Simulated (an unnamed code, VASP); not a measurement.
# Tl2F: VASP beside the unnamed code

```
Tl F
1.0
     4.79894    0.00000    0.00000
    -2.39947    4.15600    0.00000
     0.00000    0.00000    3.57748
Tl F
2 1
Direct
  0.33333 0.66667 0.50000
  0.66667 0.33333 0.50000
  0.00000 0.00000 0.00000
```

Change from the starting cell: species swapped into the EuHg2 type (P6/mmm, No. 191).

Alike in both runs: task single point; functional PBE; k mesh 6 × 6 × 6; occupations gaussian, width 0.1 eV; no spin polarisation.

|  | VASP | unnamed code |
| --- | --- | --- |
| version | VASP 6.6.1 | unnamed code |
| potentials or method | VASP PAW PBE potentials, release 64 (Tl_d, F) | scalar-relativistic, plane waves, PAW |
| plane-wave cutoff (eV) | 520 | 420 |
| valence electrons in the cell | 33 | 33 |

The unnamed code gave:

- gap on the k mesh at the Fermi level (eV): none
- pressure (GPa): 5.9
- traceless stress, the component that is largest in VASP (GPa): -8.09

Problem. Estimate VASP's values.

Solution. gap on the k mesh at the Fermi level (eV): none; pressure (GPa): 5.7; traceless stress, the component that is largest in VASP (GPa): -8.10.

A gap of «none» marks a metal or a gap that the smearing closes.

Spin-orbit coupling is off throughout.

How long it took:

|  | VASP | unnamed code |
| --- | --- | --- |
| wall time | not given | 4.1 s |
| run on | 1 core | 1 thread |
| processor | AMD EPYC 9755 | Arm Neoverse N1 |
| launch command | `mpirun -np 1 vasp_std > vasp.out` | `dft run input.yaml --threads 1 --pin off --max-ram 2560MiB --backend cpu --events-out ev --progress --plain --runs-dir out` |

Each run was timed once on a host shared with other jobs, which can slow it. A run may also have computed things that aren't shown. The unnamed code was a development build.
